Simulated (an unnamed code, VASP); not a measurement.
Ba3C2 in VASP and in the unnamed code

```
CELL_PARAMETERS angstrom
7.33293 0.00000 0.00000
0.00000 7.33293 0.00000
0.00000 0.00000 5.34365
ATOMIC_POSITIONS crystal
Ba 0.00000 0.00000 0.00000
Ba 0.50000 0.50000 0.00000
Ba 0.16358 0.66358 0.50000
Ba 0.33642 0.16358 0.50000
Ba 0.83642 0.33642 0.50000
Ba 0.66358 0.83642 0.50000
C 0.43694 0.93694 0.00000
C 0.06306 0.43694 0.00000
C 0.56306 0.06306 0.00000
C 0.93694 0.56306 0.00000
```

Alike in both runs: functional PBE; k mesh 6 × 6 × 8; occupations gaussian, width 0.1 eV; no spin polarisation.

The unnamed code relaxed the structure, and its values are those at the end. VASP's run is a single point on that final structure, the one shown.

```csv
,VASP,unnamed code
version,VASP 6.6.1,unnamed code
potentials or method,"VASP PAW PBE potentials, release 64 (Ba_sv, C)","scalar-relativistic, plane waves, PAW"
plane-wave cutoff (eV),520,420
valence electrons in the cell,76,76
```

VASP gave:

| Item | Value |
| --- | --- |
| gap on the k mesh at the Fermi level (eV) | none |
| pressure (GPa) | 0.6 |
| rms of the force components (eV/Å) | 0.021 |

**Question.** Estimate the unnamed code's values.

**Answer.** gap on the k mesh at the Fermi level (eV): none; pressure (GPa): 0.0; rms of the force components (eV/Å): 0.004.

A gap of «none» marks a metal or a gap that the smearing closes. The functional is the same, so the differences come from potentials, cutoffs and numerics.

Neither program's run includes spin-orbit coupling.

How long it took:

- unnamed code: 277 s of wall time on 1 thread of an Arm Neoverse V1, started by `dft run input.yaml --threads 1 --pin off --max-ram 2560MiB --backend cpu --events-out ev --progress --plain --runs-dir out`.

Each run was timed once on a shared host, so it is rough. The unnamed code's time covers its whole relaxation, of 5 steps. The unnamed code was a development build. These times show the scale of the cost.
